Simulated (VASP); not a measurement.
Write the native input for VASP 6.6.1 that does the following.

* Task: relaxation of the atoms
* Functional: PBE
* Potentials or basis: VASP PAW PBE potentials, release 64 (Si, Ge_d)
* Cutoff: 520 eV
* k mesh: 2 × 2 × 2
* Occupations: fermi-dirac, width 0.02 eV
* Spin: no spin polarisation
* Dipole correction: no
* Further INCAR settings: LREAL = Auto; ALGO = Normal; EDIFF = 1e-06; IBRION = 2; EDIFFG = -0.03; NSW = 80

The structure of Si16Ge (a cell with a defect) lies in POSCAR:

```
Si16Ge
1.0
    0.0000000000      5.4300000000      5.4300000000
    5.4300000000      0.0000000000      5.4300000000
    5.4300000000      5.4300000000      0.0000000000
Si Ge
16 1
Direct
    0.0000000000      0.0000000000      0.0000000000
    0.1250000000      0.1250000000      0.1250000000
    0.0000000000      0.0000000000      0.5000000000
    0.1250000000      0.1250000000      0.6250000000
    0.0000000000      0.5000000000      0.0000000000
    0.1250000000      0.6250000000      0.1250000000
    0.0000000000      0.5000000000      0.5000000000
    0.1250000000      0.6250000000      0.6250000000
    0.5000000000      0.0000000000      0.0000000000
    0.6250000000      0.1250000000      0.1250000000
    0.5000000000      0.0000000000      0.5000000000
    0.6250000000      0.1250000000      0.6250000000
    0.5000000000      0.5000000000      0.0000000000
    0.6250000000      0.6250000000      0.1250000000
    0.5000000000      0.5000000000      0.5000000000
    0.6250000000      0.6250000000      0.6250000000
    0.3701500600      0.8721584600      0.8802416000
```

One way to write it, as run:

INCAR

```
ALGO = Normal
EDIFF = 1E-6
EDIFFG = -0.03
ENCUT = 520
GGA = PE
IBRION = 2
ISIF = 2
ISMEAR = -1
LASPH = True
LCHARG = False
LREAL = Auto
LWAVE = False
NELM = 80
NSW = 80
PREC = Accurate
SIGMA = 0.02
```

KPOINTS

```
k-points
0
Gamma
  2 2 2
```

Potentials or basis: VASP PAW PBE potentials, release 64 (Si, Ge_d).

Command:

```bash
$ cat potpaw_PBE.64/Si/POTCAR potpaw_PBE.64/Ge_d/POTCAR > POTCAR
$ mpirun -np 1 vasp_std > vasp.out
```

It gave:

```json
{
 "Energy gained by relaxing": "19.9 meV/atom",
 "Ionic steps": "6",
 "Pressure after relaxing": "6.7 GPa",
 "Largest force after relaxing": "0.029 eV/Å",
 "Band gap on the k mesh": "zero (bands 39 and 40 overlap by 0.31 eV)"
}
```

Caveat: the k points lie up to 0.50 Å⁻¹ apart.

It took 17 min on 1 thread of Oxide Virtual Turin-like Processor, with other jobs on the host, peak memory 0.52 GiB.
